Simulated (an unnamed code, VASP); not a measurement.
## One calculation of Pt, two programs

File INCAR:

```
ALGO = Fast ; EDIFF = 1E-6
EDIFFG = -0.001 ; ENCUT = 600
GGA = PE ; IBRION = 2
ISIF = 3 ; ISMEAR = -1
LASPH = True ; LCHARG = False
LREAL = False ; LWAVE = False
NELM = 80 ; NSW = 80
PREC = Accurate ; SIGMA = 0.15
```

The input KPOINTS:

```
k-points
0
Gamma
  20 20 20
```

Contents of POSCAR:

```
Pt
1.0
    0.0000000000      1.9850569802      1.9850569802
    1.9850569802      0.0000000000      1.9850569802
    1.9850569802      1.9850569802      0.0000000000
Pt
1
Direct
    0.0000000000      0.0000000000      0.0000000000
```

Input for the unnamed code:

```yaml
crystal:
  lattice:
    - [0.0, 1.9850569802, 1.9850569802]
    - [1.9850569802, 0.0, 1.9850569802]
    - [1.9850569802, 1.9850569802, 0.0]
  atoms:
    - { symbol: Pt, position: [0.0, 0.0, 0.0] }
basis:
  ecutwfc: 420
kpoints:
  mp_grid: { grid: [20, 20, 20] }
hamiltonian:
  xc: pbe
scf:
  occupations: { method: fermi_dirac, width: 0.15 }
output:
  forces: true
  stress: true
  eigenvalues: true
relax:
  adjacent_minimum: "off"
  f_tol: 0.001
  max_steps: 60
  cell: { stress_tol: 0.01 }
```

Alike in both runs: task relaxation of cell and atoms; functional PBE; k mesh 20 × 20 × 20; occupations fermi-dirac, width 0.15 eV; no spin polarisation.

|  | VASP | unnamed code |
| --- | --- | --- |
| version | VASP 6.6.1 | unnamed code |
| potentials or method | VASP PAW PBE potentials, release 64 (Pt) | scalar-relativistic, plane waves, PAW |
| plane-wave cutoff (eV) | 600 | 420 |
| valence electrons in the cell | 10 | 18 |

```tsv
	VASP	unnamed code	unnamed code less VASP
gap on the k mesh at the Fermi level, each at its own relaxed structure (eV)	none	none	-
relaxed volume (Å³/atom)	15.67	15.69	+0.027
relaxed length of the cell vector where the two differ most in proportion (Å)	2.809	2.810	+0.0016
```

A gap of «none» marks a metal or a gap that the smearing closes. VASP's potentials hold 10 valence electrons a cell and the unnamed code's 18, so a difference there can come from the potentials and not from the codes.

Spin-orbit coupling is off throughout.

Time and hardware:

- unnamed code: 18 s of wall time on 1 thread (processor not recorded), started by `dft run input.yaml --threads 1 --pin off --max-ram 2560MiB --backend cpu --events-out ev --progress --plain --runs-dir out`.

Each run was timed once on a shared host, so it is rough. The unnamed code's time covers its whole relaxation, of 6 steps. The unnamed code was a development build.
